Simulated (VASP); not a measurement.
# Zn2Cd4Hg (P6/mmm) in VASP: notebook

Runs on Zn2Cd4Hg. Level: PBE. Tasks: single point.

Everything below comes from runs of VASP 6.6.1. Logs are shortened: lines on timing, memory, paths and dates and some standing lists are left out, and cuts for length are marked.

## (1) The cell of the first run

It takes space group P6/mmm (No. 191, hexagonal). The conventional cell has a = 4.762 Å, b = 4.762 Å, c = 8.790 Å, α = 90.00°, β = 90.00°, γ = 120.00°. Zn (site symmetry -6m2) has 3 Hg at 2.75 Å and 3 Zn at 2.75 Å within 3.6 Å. Within 3.1 Å of Cd (site symmetry mmm) lie 6 Cd at 2.38 Å. Cd (site symmetry 6/mmm) has 6 Cd at 2.38 Å within 3.1 Å. Within 3.6 Å of Hg (site symmetry 6/mmm) lie 6 Zn at 2.75 Å.

The cell was generated, and may not be a known phase.

## (2) Single point, PBE

File INCAR:

```
SYSTEM = Zn2Cd4Hg
PREC = Accurate
ENCUT = 520
EDIFF = 1E-6
ISMEAR = 0
SIGMA = 0.1
LREAL = .FALSE.
LASPH = .TRUE.
NELM = 80
ALGO = Fast
ISIF = 2
LWAVE = .FALSE.
LCHARG = .FALSE.
GGA = PE
NBANDS = 51
```

File KPOINTS:

```
regular mesh
0
G
  6 6 2
  0 0 0
```

File POSCAR:

```
Zn2Cd4Hg
1.0
    4.7624425900      0.0000000000      0.0000000000
   -2.3812212900      4.1243962700      0.0000000000
    0.0000000000      0.0000000000      8.7900345900
Zn Cd Hg
2 4 1
Direct
    0.3333333300      0.6666666700      0.0000000000
    0.6666666700      0.3333333300      0.0000000000
    0.5000000000      0.0000000000      0.5000000000
    0.0000000000      0.5000000000      0.5000000000
    0.5000000000      0.5000000000      0.5000000000
    0.0000000000      0.0000000000      0.5000000000
    0.0000000000      0.0000000000      0.0000000000
```

Potentials or basis: VASP PAW PBE potentials, release 64 (Zn, Cd, Hg).

The run is started by

```
$ cat potpaw_PBE.64/Zn/POTCAR potpaw_PBE.64/Cd/POTCAR potpaw_PBE.64/Hg/POTCAR > POTCAR
$ mpirun -np 1 vasp_std > vasp.out
```

OUTCAR:

```text
SYSTEM = Zn2Cd4Hg
   PREC = Accurate
   ENCUT = 520
   EDIFF = 1E-6
   ISMEAR = 0
   LREAL = .FALSE.
   LASPH = .TRUE.
   NELM = 80
   ISIF = 2
   GGA = PE

 ion  position               nearest neighbor table
   1  0.333  0.667  0.000-   7 2.75   2 2.75   2 2.75   7 2.75   7 2.75   2 2.75
   2  0.667  0.333  0.000-   7 2.75   1 2.75   1 2.75   7 2.75   7 2.75   1 2.75
   3  0.500  0.000  0.500-   6 2.38   6 2.38   5 2.38   5 2.38   4 2.38   4 2.38
   4  0.000  0.500  0.500-   5 2.38   5 2.38   6 2.38   6 2.38   3 2.38   3 2.38
   5  0.500  0.500  0.500-   4 2.38   4 2.38   3 2.38   3 2.38   6 2.38   6 2.38
   6  0.000  0.000  0.500-   3 2.38   3 2.38   4 2.38   4 2.38   5 2.38   5 2.38
   7  0.000  0.000  0.000-   1 2.75   2 2.75   2 2.75   1 2.75   2 2.75   1 2.75

  LATTYP: Found a hexagonal cell.
 ALAT       =     4.7624425900
 C/A-ratio  =     1.8456988035

  Lattice vectors:

 A1 = (   4.7624425900,   0.0000000000,   0.0000000000)
 A2 = (  -2.3812212900,   4.1243962700,   0.0000000000)
 A3 = (   0.0000000000,   0.0000000000,   8.7900345900)

Analysis of symmetry for initial positions (statically):
=====================================================================
 Subroutine PRICEL returns:
 Original cell was already a primitive cell.

 Routine SETGRP: Setting up the symmetry group for a
 hexagonal supercell.

 Subroutine GETGRP returns: Found 24 space group operations
 (whereof 24 operations were pure point group operations)
 out of a pool of 24 trial point group operations.

The static configuration has the point symmetry D_6h.

Analysis of symmetry for dynamics (positions and initial velocities):
=====================================================================
 Subroutine PRICEL returns:
 Original cell was already a primitive cell.

 Routine SETGRP: Setting up the symmetry group for a
 hexagonal supercell.

 Subroutine GETGRP returns: Found 24 space group operations
 (whereof 24 operations were pure point group operations)
 out of a pool of 24 trial point group operations.

The dynamic configuration has the point symmetry D_6h.

 Subroutine INISYM returns: Found 24 space group operations
 (whereof 24 operations are pure point group operations),
 and found     1 'primitive' translations

----------------------------------------------------------------------------------------

                                     Primitive cell

  volume of cell :     172.6556

  direct lattice vectors                    reciprocal lattice vectors
     4.762442590  0.000000000  0.000000000     0.209976284  0.121229864  0.000000000
    -2.381221290  4.124396270  0.000000000     0.000000000  0.242459729  0.000000000
     0.000000000  0.000000000  8.790034590     0.000000000  0.000000000  0.113765195

  length of vectors
     4.762442590  4.762442590  8.790034590     0.242459729  0.242459729  0.113765195

  position of ions in fractional coordinates (direct lattice)
     0.333333330  0.666666670  0.000000000
     0.666666670  0.333333330  0.000000000
     0.500000000  0.000000000  0.500000000
     1.000000000  0.500000000  0.500000000
     0.500000000  0.500000000  0.500000000
     0.000000000  0.000000000  0.500000000
     0.000000000  0.000000000  0.000000000

  ion indices of the primitive-cell ions
   primitive index   ion index
                 1           1
                 2           2
                 3           3
                 4           4
                 5           5
                 6           6
                 7           7

----------------------------------------------------------------------------------------

 KPOINTS: regular mesh

Automatic generation of k-mesh.
 Grid dimensions read from file:
 generate k-points for:    6    6    2

 Generating k-lattice:

  Cartesian coordinates                     Fractional coordinates (reciprocal lattice)
     0.034996047  0.020204977  0.000000000     0.166666667 -0.000000000  0.000000000
     0.000000000  0.040409955  0.000000000     0.000000000  0.166666667  0.000000000
     0.000000000  0.000000000  0.056882598     0.000000000  0.000000000  0.500000000

  Length of vectors
     0.040409955  0.040409955  0.056882598

  Shift w.r.t. Gamma in fractional coordinates (k-lattice)
     0.000000000  0.000000000  0.000000000

 Subroutine IBZKPT returns following result:
 ===========================================

 Found     14 irreducible k-points:

 Following reciprocal coordinates:
            Coordinates               Weight
  0.000000  0.000000  0.000000      1.000000
  0.166667  0.000000  0.000000      6.000000
  0.333333  0.000000  0.000000      6.000000
  0.500000  0.000000  0.000000      3.000000
  0.166667  0.166667  0.000000      6.000000
  0.333333  0.166667  0.000000     12.000000
  0.333333  0.333333  0.000000      2.000000
  0.000000  0.000000  0.500000      1.000000
  0.166667  0.000000  0.500000      6.000000
  0.333333  0.000000  0.500000      6.000000
  0.500000  0.000000  0.500000      3.000000
  0.166667  0.166667  0.500000      6.000000
  0.333333  0.166667  0.500000     12.000000
  0.333333  0.333333  0.500000      2.000000
   k-points           NKPTS =     14   k-points in BZ     NKDIM =     14   number of bands    NBANDS=     51
   number of dos      NEDOS =    301   number of ions     NIONS =      7
   total plane-waves  NPLWV =  90720
   dimension x,y,z NGX =    36 NGY =   36 NGZ =   70
   dimension x,y,z NGXF=    72 NGYF=   72 NGZF=  140
   ions per type =               2   4   1
   NGX,Y,Z   is equivalent  to a cutoff of  12.57, 12.57, 13.24 a.u.
   NGXF,Y,Z  is equivalent  to a cutoff of  25.13, 25.13, 26.48 a.u.
 SYSTEM =  Zn2Cd4Hg
   PREC   = accura    normal or accurate (medium, high low for compatibility)
   ISTART =      0    job   : 0-new  1-cont  2-samecut
   ICHARG =      2    charge: 1-file 2-atom 10-const
   ISPIN  =      1    spin polarized calculation?
   LNONCOLLINEAR =      F non collinear calculations
   LSORBIT =      F    spin-orbit coupling
   LASPH  =      T    aspherical Exc in radial PAW
   ENCUT  =  520.0 eV  38.22 Ry    6.18 a.u.   8.85  8.85 16.34*2*pi/ulx,y,z
   NELM   =     80;   NELMIN=  2; NELMDL= -5     # of ELM steps
   EDIFF  = 0.1E-05   stopping-criterion for ELM
   LREAL  =      F    real-space projection
   EDIFFG = 0.1E-04   stopping-criterion for IOM
   NSW    =      0    number of steps for IOM
   IBRION =     -1    ionic relax: 0-MD 1-quasi-New 2-CG
   NFREE  =      0    steps in history (QN), initial steepest desc. (CG)
   ISIF   =      2    stress and relaxation
   ISYM   =      2    0-nonsym 1-usesym 2-fastsym
   POTIM  = 0.5000    time-step for ionic-motion
   TEBEG  =    0.0;   TEEND  =   0.0 temperature during run
   PSTRESS=    0.0 pullay stress
   NELECT =      84.0000    total number of electrons
   NUPDOWN=      -1.0000    fix difference up-down
   EMIN   =  10.00;   EMAX   =-10.00  energy-range for DOS
   EFERMI =   0.00;   METHOD = LEGACY
   ISMEAR =     0;   SIGMA  =   0.10  broadening in eV -4-tet -1-fermi 0-gaus
   EFERMI_NEDOS =   21; number of points for ismear=-14 and -15
   IALGO  =     68    algorithm
   IMIX   =      4    mixing-type and parameters
     AMIX     =   0.40;   BMIX     =  1.00
     AMIX_MAG =   1.60;   BMIX_MAG =  1.00
  volume/ion in A,a.u.               =      24.67       166.45
  Fermi-wavevector in a.u.,A,eV,Ry     =   1.287580  2.433174 22.556599  1.657863
  Thomas-Fermi vector in A             =   2.419586
   LORBIT       =      0    0 simple, 1 ext, 2 COOP (PROOUT), +10 PAW based schemes
   GGA     = PE    functional components
   LHFCALC =     F    Hartree Fock is set to
   AEXX    =    0.0000 exact exchange contribution
   IVDW    =     0    specifies the selected vdW correction
   LEPSILON=     F    determine dielectric tensor
   LRPA    =     F    only Hartree local field effects (RPA)
 non-spin polarized calculation
 RMM-DIIS sequential band-by-band and
 Gauss-broadening in eV      SIGMA  =   0.10
  energy-cutoff  :      520.00
  volume of cell :      172.66
 maximum number of plane-waves:      4674
 NGX is ok and might be reduce to    36

 number of electron      83.9999990 magnetization

 Free energy of the ion-electron system (eV)
  ---------------------------------------------------
  ext. energy  EPLUGINS =         0.00000000
  ---------------------------------------------------
  free energy    TOTEN  =         5.34148067 eV

  energy without entropy =        5.34617223  energy(sigma->0) =        5.34382645

 E-fermi :   1.6230     XC(G=0):  -9.4625

 val. band max:        1.5674002719   @ k =   0.3333   0.0000   0.0000
 cond. band min:       1.7147031911   @ k =   0.5000   0.0000   0.0000
 fundamental gap:      0.1473029191
 Fermi energy:         1.6230037266

 k-point     1 :       0.0000    0.0000    0.0000
  band No.  band energies     occupation
      1     -11.6316      2.00000
      2     -11.6294      2.00000
      3     -11.6294      2.00000
      4     -11.3088      2.00000
      5      -9.7710      2.00000
      6      -9.7665      2.00000
[... 43 lines left out ...]
     50       6.5344      0.00000
     51       6.5456      0.00000

 k-point     2 :       0.1667    0.0000    0.0000
  band No.  band energies     occupation
      1     -11.5029      2.00000
      2     -11.3637      2.00000
      3     -11.3621      2.00000
      4     -11.0490      2.00000
      5      -9.6680      2.00000
      6      -9.6647      2.00000
[... 43 lines left out ...]
     50       6.8340      0.00000
     51       7.2566      0.00000

 k-point     3 :       0.3333    0.0000    0.0000
  band No.  band energies     occupation
      1     -11.1538      2.00000
      2     -10.6286      2.00000
      3     -10.6268      2.00000
      4     -10.5578      2.00000
      5      -9.4174      2.00000
      6      -9.4137      2.00000
[... 583 lines left out ...]
     50       7.6549      0.00000
     51       8.0525      0.00000

 k-point    14 :       0.3333    0.3333    0.5000
  band No.  band energies     occupation
      1     -10.0003      2.00000
      2      -9.9986      2.00000
      3      -9.9986      2.00000
      4      -9.4128      2.00000
      5      -9.4128      2.00000
      6      -9.4094      2.00000
[... 43 lines left out ...]
     50       7.0333      0.00000
     51       7.6906      0.00000

------------------------ aborting loop because EDIFF is reached ----------------------------------------

  FORCE on cell =-STRESS in cart. coord.  units (eV):
  Direction    XX          YY          ZZ          XY          YZ          ZX
  --------------------------------------------------------------------------------------
  -------------------------------------------------------------------------------------
  Total       60.9821138     60.9821139     -2.2537112      0.0000001     -0.0000000      0.0000000
  in kB      565.8904093    565.8904101    -20.9135677      0.0000007     -0.0000000      0.0000000
  external PRESSURE =     370.2890839 kB  Pullay stress =       0.0000000 kB

 VOLUME and BASIS-vectors are now :
 -----------------------------------------------------------------------------
  energy-cutoff  :      520.00
  volume of cell :      172.66
      direct lattice vectors                 reciprocal lattice vectors
     4.762442590  0.000000000  0.000000000     0.209976284  0.121229864  0.000000000
    -2.381221290  4.124396270  0.000000000     0.000000000  0.242459729  0.000000000
     0.000000000  0.000000000  8.790034590     0.000000000  0.000000000  0.113765195

 POSITION                                       TOTAL-FORCE (eV/Angst)
 -----------------------------------------------------------------------------------
     -0.00000      2.74960      0.00000         0.000000     -0.000000      0.000000
      2.38122      1.37480      0.00000        -0.000000      0.000000      0.000000
      2.38122      0.00000      4.39502         0.000000      0.000000      0.000000
     -1.19061      2.06220      4.39502         0.000000      0.000000      0.000000
      1.19061      2.06220      4.39502         0.000000      0.000000      0.000000
      0.00000      0.00000      4.39502         0.000000      0.000000      0.000000
      0.00000      0.00000      0.00000         0.000000      0.000000      0.000000
 -----------------------------------------------------------------------------------
    total drift:                               -0.000000      0.000000      0.000000

  FREE ENERGIE OF THE ION-ELECTRON SYSTEM (eV)
  ---------------------------------------------------
  free  energy   TOTEN  =         5.3414806695 eV

  energy  without entropy=        5.3461722255  energy(sigma->0) =        5.34382645
```

It took 1.9 min on 1 thread of Intel Xeon (Emerald Rapids), shared host; peak memory 0.35 GiB.

Results:

- Free energy: 5.3415 eV
- Pressure: 37.0 GPa
- Band gap on the k mesh: zero (bands 42 and 43 overlap by 2.30 eV)

Levels at points of the mesh, in eV from the Fermi level:
| k point | band 40 | band 41 | band 42 | band 43 | band 44 | band 45 |
| --- | --- | --- | --- | --- | --- | --- |
| (0.00, 0.00, 0.00) | -0.70 | -0.70 | 0.44 | 2.06 | 2.19 | 2.58 |
| (0.50, 0.00, 0.00) | -0.81 | -0.53 | -0.30 | 0.09 | 0.22 | 0.84 |
| (0.00, 0.00, 0.50) | -0.71 | -0.69 | -0.69 | 2.03 | 2.20 | 2.55 |
| (0.50, 0.00, 0.50) | -0.66 | -0.50 | -0.48 | 0.70 | 0.98 | 1.06 |

Caveat: the stress differs along the axes, from -2 to 57 GPa; spin-orbit coupling is left out, which moves the levels of the heavy elements.

## (3) Single point, PBE

This run uses another cell than the first one, of 24.07 Å³/atom.

File INCAR:

```
  PREC = Accurate
  ENCUT = 520
  EDIFF = 1E-6
  ISMEAR = 0
  SIGMA = 0.1
  LREAL = F
  LASPH = T
  NELM = 60
  ALGO = Fast
  ISIF = 2
  LWAVE = F
  LCHARG = F
  GGA = PE
  NBANDS = 51
```

File KPOINTS:

```
regular mesh
0
Gamma
  6 6 8
```

File POSCAR:

```
Zn2Cd4Hg
1.0
    5.8899767497      0.0000000000      0.0000000000
   -2.9449883748      5.1008694929      0.0000000000
    0.0000000000      0.0000000000      5.6084338636
Zn Cd Hg
2 4 1
Direct
    0.3333333333      0.6666666667      0.0000000000
    0.6666666667      0.3333333333      0.0000000000
    0.5000000000      0.0000000000      0.5000000000
    0.0000000000      0.5000000000      0.5000000000
    0.5000000000      0.5000000000      0.5000000000
    0.0000000000      0.0000000000      0.5000000000
    0.0000000000      0.0000000000      0.0000000000
```

Potentials or basis: VASP PAW PBE potentials, release 64 (Zn, Cd, Hg).

The run is started by

```
$ cat potpaw_PBE.64/Zn/POTCAR potpaw_PBE.64/Cd/POTCAR potpaw_PBE.64/Hg/POTCAR > POTCAR
$ mpirun -np 1 vasp_std > vasp.out
```

It took 4.5 min on 1 thread of Intel Xeon (Emerald Rapids), shared host; peak memory 0.47 GiB.

It converged, with:

```
Free energy            : -4.1818 eV
Pressure               : 0.2 GPa
Band gap on the k mesh : zero (bands 42 and 43 overlap by 2.35 eV)
```

Stress tensor (GPa, compression positive):
```
0.25 0.00 0.00
0.00 0.25 0.00
0.00 0.00 0.17
```

Levels at points of the mesh, in eV from the Fermi level:
| k point | band 39 | band 40 | band 41 | band 42 | band 43 | band 44 | band 45 | band 46 |
| --- | --- | --- | --- | --- | --- | --- | --- | --- |
| (0.00, 0.00, 0.00) | -2.05 | -1.74 | -1.31 | -1.31 | -0.35 | -0.35 | 1.94 | 2.47 |
| (0.50, 0.00, 0.00) | -2.56 | -1.33 | -1.25 | -0.18 | -0.07 | 1.34 | 1.95 | 2.25 |
| (0.00, 0.00, 0.50) | -1.34 | -0.58 | -0.55 | -0.55 | -0.18 | 0.61 | 0.61 | 0.91 |
| (0.50, 0.00, 0.50) | -4.26 | -2.23 | -1.80 | -1.55 | -0.52 | 4.06 | 4.10 | 4.54 |

Caveat: spin-orbit coupling is left out, which moves the levels of the heavy elements.

The gap in the log of VASP goes by the Fermi energy; the results here count the filled bands.